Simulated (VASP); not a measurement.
# Pt (P6_3/mmc) in VASP: elastic constants with PBEsol

Aim: the elastic constants of Pt with PBEsol.

Everything below comes from runs of VASP 6.6.1. Logs are shortened: lines on timing, memory, paths and dates and some standing lists are left out, and cuts for length are marked.

## (1) The cell of the first run

The structure is hexagonal, space group P6_3/mmc (No. 194). The conventional cell has a = 2.730 Å, b = 2.730 Å, c = 4.651 Å, α = 90.00°, β = 90.00°, γ = 120.00°. Pt (site symmetry -6m2) has 12 Pt at 2.73 to 2.81 Å within 3.6 Å.

This isn't the form of Pt at room conditions, which is fcc.

## (2) Elastic constants, PBEsol

Input file INCAR:

```
ALGO     = Normal         # electronic algorithm
EDIFF    = 1E-8           # SCF threshold, eV
ENCUT    = 600            # plane-wave cutoff, eV
GGA      = PS             # functional
IBRION   = 6              # ionic algorithm
ISIF     = 3              # what is computed and relaxed
ISMEAR   = -1             # smearing method
LASPH    = T              # aspherical terms in the spheres
LCHARG   = F              # write CHGCAR
LREAL    = F              # projectors in reciprocal space
LWAVE    = F              # write WAVECAR
NELM     = 100            # most SCF steps
NFREE    = 2            
NSW      = 1              # ionic steps
POTIM    = 0.015          # step
PREC     = Accurate       # precision mode
SIGMA    = 0.15           # smearing width, eV
```

Input file KPOINTS:

```
k-points
0
Gamma
  18 18 10
```

Input file POSCAR:

```
Pt
1.0
    2.7300278365      0.0000000000      0.0000000000
   -1.3650139182      2.3642734595      0.0000000000
    0.0000000000      0.0000000000      4.6513653384
Pt
2
Direct
    0.6666666667      0.3333333333      0.7500000000
    0.3333333333      0.6666666667      0.2500000000
```

Potentials or basis: VASP PAW PBE potentials, release 64 (Pt).

The run is started by

```console
cat potpaw_PBE.64/Pt/POTCAR > POTCAR
mpirun -np 1 vasp_std > vasp.out
```

OUTCAR:

```text
EDIFF = 1E-8
   ENCUT = 600
   GGA = PS
   IBRION = 6
   ISIF = 3
   ISMEAR = -1
   LASPH = T
   LREAL = F
   NELM = 100
   NFREE = 2
   NSW = 1
   POTIM = 0.015
   PREC = Accurate

 ion  position               nearest neighbor table
   1  0.667  0.333  0.750-   2 2.81   2 2.81   2 2.81   2 2.81   2 2.81   2 2.81
   2  0.333  0.667  0.250-   1 2.81   1 2.81   1 2.81   1 2.81   1 2.81   1 2.81

  LATTYP: Found a hexagonal cell.
 ALAT       =     2.7300278365
 C/A-ratio  =     1.7037794546

  Lattice vectors:

 A1 = (   2.7300278365,   0.0000000000,   0.0000000000)
 A2 = (  -1.3650139182,   2.3642734595,   0.0000000000)
 A3 = (   0.0000000000,   0.0000000000,   4.6513653384)

Analysis of symmetry for initial positions (statically):
=====================================================================
 Subroutine PRICEL returns:
 Original cell was already a primitive cell.

 Routine SETGRP: Setting up the symmetry group for a
 hexagonal supercell.

 Subroutine GETGRP returns: Found 24 space group operations
 (whereof 12 operations were pure point group operations)
 out of a pool of 24 trial point group operations.

The static configuration has the point symmetry D_3d.
 The point group associated with its full space group is D_6h.

Analysis of symmetry for dynamics (positions and initial velocities):
=====================================================================
 Subroutine PRICEL returns:
 Original cell was already a primitive cell.

 Routine SETGRP: Setting up the symmetry group for a
 hexagonal supercell.

 Subroutine GETGRP returns: Found 24 space group operations
 (whereof 12 operations were pure point group operations)
 out of a pool of 24 trial point group operations.

[... 760 lines left out ...]

  FORCE on cell =-STRESS in cart. coord.  units (eV):
  Direction    XX          YY          ZZ          XY          YZ          ZX
  --------------------------------------------------------------------------------------
  -------------------------------------------------------------------------------------
  Total        0.5210285      0.5210285      0.5014586      0.0000000      0.0000000     -0.0000000
  in kB       27.8052503     27.8052503     26.7608847      0.0000000      0.0000000     -0.0000000
  external PRESSURE =      27.4571284 kB  Pullay stress =       0.0000000 kB
[... 17 lines left out ...]
  FREE ENERGIE OF THE ION-ELECTRON SYSTEM (eV)
  ---------------------------------------------------
  free  energy   TOTEN  =       -13.9223157343 eV

  energy  without entropy=      -13.6921291150  energy(sigma->0) =      -13.80722242

 INTERNAL STRAIN TENSORS FROM STRAINED CELLS
 ============================================

 INTERNAL STRAIN TENSOR FOR ION    1 for displacements in x,y,z  (eV/Angst):
          X           Y           Z          XY          YZ          ZX
  --------------------------------------------------------------------------------
  x     0.00000    -0.00000     0.00000     1.06489    -0.00000     0.00000
  y     1.06806    -1.08783     0.00000     0.00000    -0.00005     0.00009
  z     0.00000     0.00000    -0.00000     0.00000    -0.00598    -0.00000

 INTERNAL STRAIN TENSORS FROM DISPLACED ATOMS
 ============================================

 INTERNAL STRAIN TENSOR FOR ION    1 for displacements in x,y,z  (eV/Angst):
          X           Y           Z          XY          YZ          ZX
  --------------------------------------------------------------------------------
  x     0.00000    -0.00000    -0.00000     1.07919     0.00000     0.00000
  y     1.07919    -1.07919    -0.00000    -0.00000     0.00000     0.00000
  z     0.00000     0.00000    -0.00000    -0.00000     0.00000    -0.00000

 INTERNAL STRAIN TENSOR FOR ION    2 for displacements in x,y,z  (eV/Angst):
          X           Y           Z          XY          YZ          ZX
  --------------------------------------------------------------------------------
  x    -0.00000     0.00000     0.00000    -1.07919     0.00000     0.00000
  y    -1.07919     1.07919     0.00000     0.00000     0.00000     0.00000
  z    -0.00000    -0.00000     0.00000     0.00000     0.00000     0.00000

 Eigenvectors and eigenvalues of the dynamical matrix
 ----------------------------------------------------

   1 f  =    5.567998 THz    34.984764 2PiTHz  185.728425 cm-1    23.027380 meV
             X         Y         Z           dx          dy          dz
      1.365014  0.788091  3.488524     0.000000    0.000000    0.707107
     -0.000000  1.576182  1.162841     0.000000   -0.000000   -0.707107
[... 11 lines left out ...]
   4 f  =    0.000000 THz     0.000000 2PiTHz    0.000001 cm-1     0.000000 meV
             X         Y         Z           dx          dy          dz
      1.365014  0.788091  3.488524    -0.620725    0.337535   -0.027766
     -0.000000  1.576182  1.162841    -0.620725    0.337535   -0.027766

   5 f/i=    0.000000 THz     0.000000 2PiTHz    0.000000 cm-1     0.000000 meV
             X         Y         Z           dx          dy          dz
      1.365014  0.788091  3.488524    -0.338665   -0.618167    0.056349
     -0.000000  1.576182  1.162841    -0.338665   -0.618167    0.056349

   6 f/i=    0.000000 THz     0.000000 2PiTHz    0.000002 cm-1     0.000000 meV
             X         Y         Z           dx          dy          dz
      1.365014  0.788091  3.488524     0.002625    0.062764    0.704311
     -0.000000  1.576182  1.162841     0.002625    0.062764    0.704311

--------------------------------------------------------------------------------------------------------

 ELASTIC MODULI CONTR FROM IONIC RELAXATION (kBar)
 Direction    XX          YY          ZZ          XY          YZ          ZX
 --------------------------------------------------------------------------------
 XX        -111.6833    111.6833      0.0000     -0.0000      0.0000     -0.0000
 YY         111.6833   -111.6833     -0.0000     -0.0000      0.0000      0.0000
 ZZ           0.0000     -0.0000     -0.0000      0.0000      0.0000     -0.0000
 XY          -0.0000     -0.0000      0.0000   -111.6833      0.0000     -0.0000
 YZ           0.0000      0.0000      0.0000      0.0000      0.0000      0.0000
 ZX          -0.0000      0.0000     -0.0000     -0.0000      0.0000     -0.0000
 --------------------------------------------------------------------------------

 TOTAL ELASTIC MODULI (kBar)
 Direction    XX          YY          ZZ          XY          YZ          ZX
 --------------------------------------------------------------------------------
 XX        4520.3974   2329.1529   2151.2950      0.0000     -0.0000     -0.0000
 YY        2329.1529   4520.3974   2151.2950      0.0000      0.0000      0.0000
 ZZ        2151.2950   2151.2950   4092.0412      0.0000      0.0000     -0.0000
 XY           0.0000      0.0000      0.0000   1095.6222     -0.0000      0.0000
 YZ           0.0000     -0.0000      0.0000     -0.0000    346.8131      0.0000
 ZX          -0.0000      0.0000     -0.0000     -0.0000      0.0000    346.8140
 --------------------------------------------------------------------------------
```

OSZICAR:

```text
N       E                     dE             d eps       ncg     rms          rms(c)
DAV:   1     0.114831541900E+03    0.11483E+03   -0.11659E+04  6216   0.155E+03
DAV:   2    -0.126305576575E+02   -0.12746E+03   -0.12183E+03  6954   0.297E+02
DAV:   3    -0.148018923631E+02   -0.21713E+01   -0.21377E+01  7440   0.398E+01
[... 184 lines left out ...]
DAV:   4    -0.139223392521E+02    0.15883E-03   -0.76202E-04  9822   0.177E-01    0.205E-02
DAV:   5    -0.139223180181E+02    0.21234E-04   -0.72017E-05  9846   0.575E-02    0.753E-03
DAV:   6    -0.139223157853E+02    0.22329E-05   -0.16725E-05 11268   0.256E-02    0.132E-03
DAV:   7    -0.139223157360E+02    0.49205E-07   -0.82202E-07 10308   0.615E-03    0.420E-04
DAV:   8    -0.139223157343E+02    0.17112E-08   -0.24935E-08  9734   0.106E-03
  17 F= -.13922316E+02 E0= -.13807222E+02  d E =-.230187E+00
```

stdout:

```text
POSCAR found type information on POSCAR Pt
 POSCAR found :  1 types and       2 ions
 scaLAPACK will be used
 -----------------------------------------------------------------------------
|                                                                             |
|                                                                             |
|     You enforced a specific xc type in the INCAR file but a different       |
|     I HOPE YOU KNOW WHAT YOU ARE DOING!                                     |
[... 32 lines left out ...]
 Finite differences progress:
 bond charge predicted
 Finite differences progress:
 bond charge predicted
 Finite differences progress:
 bond charge predicted
 Finite differences progress:
 bond charge predicted
 Finite differences progress:
 bond charge predicted
 Finite differences progress:
 bond charge predicted
 Finite differences progress:
```

Wall time 66 min (1 thread of Oxide Virtual Turin-like, shared host); peak memory 0.83 GiB.

Results:

```yaml
Voigt_bulk_modulus: 296 GPa
Highest_phonon_frequency_at_Γ: 186 cm⁻¹
```

Phonon frequencies in cm⁻¹ (negative: imaginary):
| q point | frequencies |
| --- | --- |
| (0.000, 0.000, 0.000) | 0 0 0 39 39 186 |

Elastic tensor in Voigt notation (GPa, in the Cartesian axes of the cell as first typed):
```
455 236 218   0   0   0
236 455 218   0   0   0
218 218 412   0   0   0
  0   0   0  35   0   0
  0   0   0   0  35   0
  0   0   0   0   0 110
```

Clamped-ion elastic tensor (GPa):
```
466 224 218   0   0   0
224 466 218   0   0   0
218 218 412   0   0   0
  0   0   0  35   0   0
  0   0   0   0  35   0
  0   0   0   0   0 121
```

Note on the elastic constants: the cell is under a pressure of 2.7 GPa, the mean of the first three numbers on OUTCAR's first "in kB" line. That line isn't among those quoted here. By convention, VASP's IBRION = 6 tables give the curvature of the energy in logarithmic strain, while the moduli and stability follow from the slopes of stress against strain. In a stressed cell the two differ by the pressure in the nine constants of the upper-left block (C11, C12, …, C33). So 2.7 GPa was added to those nine, and the others, such as C44, are unchanged. That makes C11 455 GPa in place of 452, and the Voigt bulk modulus 296 GPa in place of 293. The table in the OUTCAR excerpt is as VASP printed it.

Caveat: the cell is under stress, which shifts elastic constants; the PAW data sets were made with another functional, which shifts forces and pressure a little; spin-orbit coupling is left out, which moves the levels of the heavy elements.
